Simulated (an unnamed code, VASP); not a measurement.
## GaN: VASP beside the unnamed code

```
CELL_PARAMETERS angstrom
3.13230 0.00000 0.00000
-1.56615 2.71265 0.00000
0.00000 0.00000 5.16600
ATOMIC_POSITIONS crystal
Ga 0.33333 0.66667 0.00000
Ga 0.66667 0.33333 0.50000
N 0.33333 0.66667 0.37500
N 0.66667 0.33333 0.87500
```

Change from the starting cell: strain -0.015 along x and y, +0.000 along z, atoms carried along.

Alike in both runs: task single point; functional r2SCAN; k mesh 12 × 12 × 6; occupations gaussian, width 0.05 eV; no spin polarisation.

|  | VASP | unnamed code |
| --- | --- | --- |
| version | VASP 6.6.1 | unnamed code |
| potentials or method | VASP PAW PBE potentials, release 64 (Ga_d, N_h) | scalar-relativistic, plane waves, PAW |
| plane-wave cutoff (eV) | 1460 | 500 |
| valence electrons in the cell | 36 | 36 |

|  | VASP | unnamed code | unnamed code less VASP |
| --- | --- | --- | --- |
| gap on the k mesh at the Fermi level (eV) | 2.54 | 2.55 | +0.010 |
| least direct gap on the mesh (eV) | 2.54 | 2.55 | +0.010 |
| pressure (GPa) | 8.7 | 7.6 | -1.15 |
| traceless stress, the component that is largest in VASP (GPa) | -2.98 | -2.96 | +0.014 |
| rms of the force components (eV/Å) | 0.026 | 0.023 | -0.0028 |

VASP's potentials were made for PBE, not for r2SCAN. Atom by atom the forces differ by 0.003 eV/Å (rms over components). With one functional, cell and mesh, what is left measures potentials, basis and numerics.

How long it took:

|  | VASP | unnamed code |
| --- | --- | --- |
| wall time | not given | 13 s |
| run on | 1 core | 1 thread |
| processor | Intel Xeon 6975P-C (Granite Rapids) | Intel Xeon at 2.7 GHz |
| launch command | `mpirun -np 1 vasp_std > vasp.out` | `dft run input.yaml --threads 1 --pin off --max-ram 2560MiB --backend cpu --events-out ev --progress --plain --runs-dir out` |

Each run was timed once on a shared host, so it is rough. A time includes anything else that the run computed. The unnamed code was a development build. These times show the scale of the cost.
